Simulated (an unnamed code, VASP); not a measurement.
**Two plane-wave programs on GeCN2**

```
Ge N C
1.0
     1.79379    1.03565    4.92196
    -1.79379    1.03565    4.92196
     0.00000   -2.07129    4.92196
Ge N C
1 2 1
Direct
  0.00000 0.00000 0.00000
  0.58390 0.58390 0.58390
  0.41610 0.41610 0.41610
  0.50000 0.50000 0.50000
```

Alike in both runs: task relaxation of cell and atoms; functional PBEsol; dispersion D4; k mesh 9 × 9 × 9; occupations fermi-dirac, width 0.05 eV; no spin polarisation.

|  | VASP | unnamed code |
| --- | --- | --- |
| version | VASP 6.6.1 | unnamed code |
| potentials or method | VASP PAW PBE potentials, release 64 (Ge_d, N, C) | unnamed-code PAW |
| plane-wave cutoff (eV) | 600 | 420 |
| valence electrons in the cell | 28 | 28 |

The unnamed code gave:

| Property | Result |
| --- | --- |
| gap on the k mesh at the Fermi level, each at its own relaxed structure (eV) | 0.96 |
| relaxed volume (Å³/atom) | 12.94 |
| relaxed length of the cell vector where the two differ most in proportion (Å) | 5.294 |

Which values does VASP return?

gap on the k mesh at the Fermi level, each at its own relaxed structure (eV): 0.95; relaxed volume (Å³/atom): 12.92; relaxed length of the cell vector where the two differ most in proportion (Å): 5.296.

VASP's potentials were made for PBE, not for PBEsol.

Noted on the unnamed code's run: odd divisions of the mesh miss points on the zone boundary, where band edges often lie, so the gap on the mesh can be too wide; the plane-wave basis is chosen anew once the cell has moved, so the energies of steps on either side of that aren't comparable.

Time and hardware:

|  | VASP | unnamed code |
| --- | --- | --- |
| wall time | not given | 33 s |
| run on | 1 core | 2 threads |
| processor | Intel Xeon (Emerald Rapids) | Intel Xeon Platinum 8375C (Ice Lake) |
| launch command | `mpirun -np 1 vasp_std > vasp.out` | `dft run input.yaml --threads 2 --pin off --max-ram 5632MiB --backend cpu --events-out ev --progress --plain --runs-dir out` |

Each run was timed once on a host shared with other jobs, which can slow it. The unnamed code's time covers its whole relaxation, of 9 steps. The unnamed code was a development build. These times show the scale of the cost.
